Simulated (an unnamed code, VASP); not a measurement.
**Two plane-wave programs on La2AsN**

Contents of POSCAR:

```
La2AsN
1.0
    4.0329284722      0.0000000000      0.0000000000
    0.0000000000      4.0329284722      0.0000000000
    0.0000000000      0.0000000000      5.7202236874
N La As
1 2 1
Direct
    0.0000000000      0.0000000000      0.0000000000
    0.0000000000      0.0000000000      0.5000000000
    0.5000000000      0.5000000000      0.0000000000
    0.5000000000      0.5000000000      0.5000000000
```

The input INCAR.step1:

```
PREC = Accurate
ENCUT = 660
ISMEAR = -1
SIGMA = 0.02
LREAL = F
LASPH = T
NELM = 200
NBANDS = 24
GGA = PE
ALGO = Normal
EDIFF = 1E-5
LWAVE = T
LCHARG = F
GGA_COMPAT = F
LMAXMIX = 6
```

File INCAR.step2:

```
PREC = Accurate
ENCUT = 660
EDIFF = 1E-6
ISMEAR = -1
SIGMA = 0.02
LREAL = F
LASPH = T
NELM = 200
ALGO = Normal
ISIF = 2
LWAVE = F
LCHARG = F
METAGGA = R2SCAN
LMIXTAU = T
NBANDS = 24
ISTART = 1
GGA_COMPAT = F
LMAXMIX = 6
```

The input KPOINTS:

```
regular mesh
0
Gamma
  6 6 4
```

Input for the unnamed code:

```yaml
crystal:
  lattice:
    - [4.0329284722, 0.0, 0.0]
    - [0.0, 4.0329284722, 0.0]
    - [0.0, 0.0, 5.7202236874]
  atoms:
    - { symbol: "N", position: [0.0, 0.0, 0.0] }
    - { symbol: La, position: [0.0, 0.0, 0.5] }
    - { symbol: As, position: [0.5, 0.5, 0.5] }
    - { symbol: La, position: [0.5, 0.5, 0.0] }
kpoints:
  mp_grid: { grid: [6, 6, 4] }
hamiltonian:
  xc: r2scan
scf:
  occupations: { method: fermi_dirac, width: 0.02 }
  n_extra_bands: 5
output:
  forces: true
  stress: true
  eigenvalues: true
```

Alike in both runs: task single point; functional r2SCAN; k mesh 6 × 6 × 4; occupations fermi-dirac, width 0.02 eV; no spin polarisation.

|  | VASP | unnamed code |
| --- | --- | --- |
| version | VASP 6.6.1 | unnamed code |
| potentials or method | VASP PAW PBE potentials, release 64 (N, La, As) | plane waves, PAW |
| plane-wave cutoff (eV) | 660 | 500 |
| valence electrons in the cell | 32 | 42 |

```csv
,VASP,unnamed code,unnamed code less VASP
pressure (GPa),5.8,6.0,+0.19
```

VASP's potentials were made for PBE, not for r2SCAN. With one functional, cell and mesh, what is left measures potentials, basis and numerics. VASP's potentials hold 32 valence electrons a cell and the unnamed code's 42, so a difference there can come from the potentials and not from the codes.

Neither program's run includes spin-orbit coupling.

How long it took:

|  | unnamed code | VASP |
| --- | --- | --- |
| wall time | 6.6 s | not given |
| run on | 2 threads | 1 core |
| processor | Arm Neoverse V2 | Intel Xeon 6975P-C (Granite Rapids) |
| launch command | `dft run input.yaml --threads 2 --pin off --max-ram 2764MiB --backend cpu --events-out ev --progress --plain --runs-dir out` | `mpirun -np 1 vasp_std > vasp.out` |

Each time is that of a single run on a host shared with other jobs, which can slow it. A run may also have computed things that aren't shown. The unnamed code was a development build.
